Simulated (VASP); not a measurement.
A run of VASP 6.6.1:

Contents of INCAR:

```
SYSTEM = Si16B
  PREC = Accurate
  ENCUT = 520
  EDIFF = 1E-6
  ISMEAR = -1
  SIGMA = 0.05
  LREAL = Auto
  LASPH = .TRUE.
  NELM = 150
  ALGO = Normal
  ISIF = 2
  LWAVE = .FALSE.
  LCHARG = .TRUE.
  ISPIN = 2
  MAGMOM = 0 0 0 0 0 0 0 0 0 0 0 0 0 0 0 0 0
  LORBIT = 11
  GGA = CA
  LELF = .TRUE.
  LVHAR = .TRUE.
  NBANDS = 52
```

File KPOINTS:

```
regular mesh
0
G
  2 2 2
  0 0 0
```

The input POSCAR:

```
Si16B
1.0
    0.0000000000      5.4300000000      5.4300000000
    5.4300000000      0.0000000000      5.4300000000
    5.4300000000      5.4300000000      0.0000000000
Si B
16 1
Direct
   -0.0129097606      0.0157826888      0.0226519337
    0.1604143646      0.1088305709      0.1364364641
    0.0252302026     -0.0207918969      0.5113996317
    0.0938489871      0.1710865562      0.6288397790
    0.0286556169      0.4733517495      0.0000552486
    0.1087753223      0.6506353591      0.1151473297
   -0.0288397790      0.5397790055      0.4824493554
    0.1524033149      0.6110589319      0.6236924494
    0.5605248619     -0.0174493554     -0.0161418048
    0.6206906077      0.1709668508      0.1058287293
    0.4554604052      0.0289226519      0.4452209945
    0.6489686924      0.0803499079      0.5829097606
    0.4851012891      0.5253222836     -0.0076611418
    0.6603222836      0.5445948435      0.1659023941
    0.5348987109      0.4476243094      0.5433333333
    0.6127624309      0.6625782689      0.5931123389
    0.5986003683      0.7650828729      0.8631860037
```

Potentials or basis: VASP PAW LDA potentials, release 64 (Si, B).

Run with:

```bash
$ cat potpaw_LDA.64/Si/POTCAR potpaw_LDA.64/B/POTCAR > POTCAR
$ mpirun -np 1 vasp_std > vasp.out
```

Hardware: 1 thread of Intel(R) Xeon(R) 6975P-C (Granite Rapids) (shared host).

Q: Estimate the wall time of this run.

A: Run time: 3.5 min on 1 thread of Intel(R) Xeon(R) 6975P-C (Granite Rapids), on a shared host, peak memory 0.48 GiB. Counts: scf iterations 14, k points 8.
